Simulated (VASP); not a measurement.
A run of VASP 6.6.1 is set up as follows.

INCAR

```
SYSTEM = Pb
PREC = Accurate
ENCUT = 500
EDIFF = 1E-6
ISMEAR = 1
SIGMA = 0.15
LREAL = .False.
LASPH = .True.
NELM = 120
ALGO = Normal
ISIF = 2
LWAVE = .False.
LCHARG = .True.
GGA = PS
LELF = .True.
LVHAR = .True.
NBANDS = 13
GGA_COMPAT = .False.
```

File KPOINTS:

```
regular mesh
0
Gamma
  12 12 12
  0 0 0
```

The input POSCAR:

```
Pb
1.0
   -1.9303285812      1.9303285812      1.9303285812
    1.9303285812     -1.9303285812      1.9303285812
    1.9303285812      1.9303285812     -1.9303285812
Pb
1
Direct
    0.0000000000      0.0000000000      0.0000000000
```

Potentials or basis: VASP PAW PBE potentials, release 64 (Pb_d).

The run is started by

```bash
$ cat potpaw_PBE.64/Pb_d/POTCAR > POTCAR
$ mpirun -np 1 vasp_std > vasp.out
```

Q: What does it give for the band gap on the k mesh?

A: Zero (bands 7 and 8 overlap by 10.34 eV).

Q: Estimate the pressure.

A: 2.0 GPa.

Caveat: the PAW data sets were made with another functional, which shifts forces and pressure a little; spin-orbit coupling is left out, which moves the levels of the heavy elements.

Time and hardware: the PBEsol single point behind this took 12 s (wall time) on one MPI rank of Intel Xeon (Emerald Rapids). The host was shared with other jobs, which can slow a run.
